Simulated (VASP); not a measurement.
Here is a VASP 6.6.1 calculation.

The input POSCAR:

```
SiO
1.0
    2.8069700000      0.0000000000      0.0000000000
    0.0000000000      2.8069700000      0.0000000000
    0.0000000000      0.0000000000      2.8069700000
Si O
1 1
Direct
    0.0000000000      0.0000000000      0.0000000000
    0.5000000000      0.5000000000      0.5000000000
```

Contents of INCAR.step1:

```
PREC = Accurate
ENCUT = 520
EDIFF = 1E-5
ISMEAR = -1
SIGMA = 0.05
LREAL = False
LASPH = True
NELM = 80
ALGO = Normal
ISIF = 2
LWAVE = True
LCHARG = False
GGA = PE
NBANDS = 12
```

The input INCAR.step2:

```
PREC = Accurate
ENCUT = 520
EDIFF = 1E-6
ISMEAR = -1
SIGMA = 0.05
LREAL = False
LASPH = True
NELM = 80
ALGO = Normal
ISIF = 2
LWAVE = False
LCHARG = False
GGA = PE
LHFCALC = True
AEXX = 0.35
HFSCREEN = 0.2078699
PRECFOCK = Normal
ISTART = 1
NBANDS = 12
```

KPOINTS

```
regular mesh
0
Gamma
  5 5 5
```

Potentials or basis: VASP PAW PBE potentials, release 64 (Si, O).

Launch:

```bash
$ cat potpaw_PBE.64/Si/POTCAR potpaw_PBE.64/O/POTCAR > POTCAR
$ cp INCAR.step1 INCAR
$ mpirun -np 1 vasp_std > vasp.out
$ cp INCAR.step2 INCAR
$ mpirun -np 1 vasp_std > vasp.out
```

**Question.** Estimate the pressure.

**Answer.** -3.3 GPa.

**Question.** What does it give for the band gap on the k mesh?

**Answer.** 1.28 eV (least direct gap 2.72 eV).

Caveat: the k points lie up to 0.45 Å⁻¹ apart; the PAW data sets were made with another functional, which shifts forces and pressure a little; an odd mesh through Γ misses points on the zone boundary, where band edges can lie.

Time and hardware: the VASP run behind this (2 atoms in its input) took 68 s (wall time) on one MPI rank of Intel Xeon 8481C. The host was shared, so the time is rough.
